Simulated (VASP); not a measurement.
Crystal: Tl3Ge2H.

```
Tl Ge H
1.0
     6.51763    0.00000    0.00000
    -3.25882    5.64443    0.00000
     0.00000    0.00000    4.65036
Tl Ge H
3 2 1
Direct
  0.17635 0.82365 0.50000
  0.17635 0.35269 0.50000
  0.64731 0.82365 0.50000
  0.33333 0.66667 0.00000
  0.66667 0.33333 0.00000
  0.66667 0.33333 0.50000
```

The cell was generated, and may not be a known phase.

- Program: VASP 6.6.1
- Task: relaxation of cell and atoms
- Functional: PBE
- Potentials or basis: VASP PAW PBE potentials, release 64 (Tl_d, Ge_d, H)
- Cutoff: 600 eV
- k mesh: 3 × 3 × 4
- Occupations: gaussian, width 0.1 eV
- Spin: no spin polarisation

At the start: pressure 0.2 GPa; volume 28.51 Å³/atom.

Task: Where does the relaxation end?

Result: Over 7 steps the energy falls by 82.7 meV/atom and the volume is 26.64 Å³/atom (-6.6 %); space group P-6m2 (No. 187, to 0.1 Å) before and after.

Step by step:
```
step  energy change (eV)  largest force (eV/Å)  pressure (GPa)  volume (Å³)
   1              0.0000                1.7846            0.16       171.08
   2             -0.3306                0.7841           -1.08       171.76
   3             -0.4188                0.0209           -1.75       172.39
   4             -0.4873                0.1035           -0.59       163.41
   5             -0.4930                0.1364           -0.18       160.60
   6             -0.4931                0.1444           -0.09       160.06
   7             -0.4965                0.0045            0.02       159.82
```

Final structure:
```xyz
6
Lattice="6.4479 0.0000 0.0000 -3.2239 5.5840 0.0000 0.0000 0.0000 4.4388" Properties=species:S:1:pos:R:3 pbc="T T T"
Tl   -1.6758    4.6902    2.2194
Tl    0.0000    1.7876    2.2194
Tl    1.6758    4.6902    2.2194
Ge    0.0000    3.7227    0.0000
Ge    3.2239    1.8613    0.0000
H     3.2239    1.8613    2.2194
```

Caveat: the k points lie up to 0.38 Å⁻¹ apart in the final cell, too coarse for converged energies and pressures of a metal.

Time and hardware: the PBE cell relaxation behind this (6 atoms in its input) needed 6.8 min (wall time) on one MPI rank of Intel Xeon 8481C. The command was `mpirun -np 1 vasp_std > vasp.out`. The host was shared with other jobs.
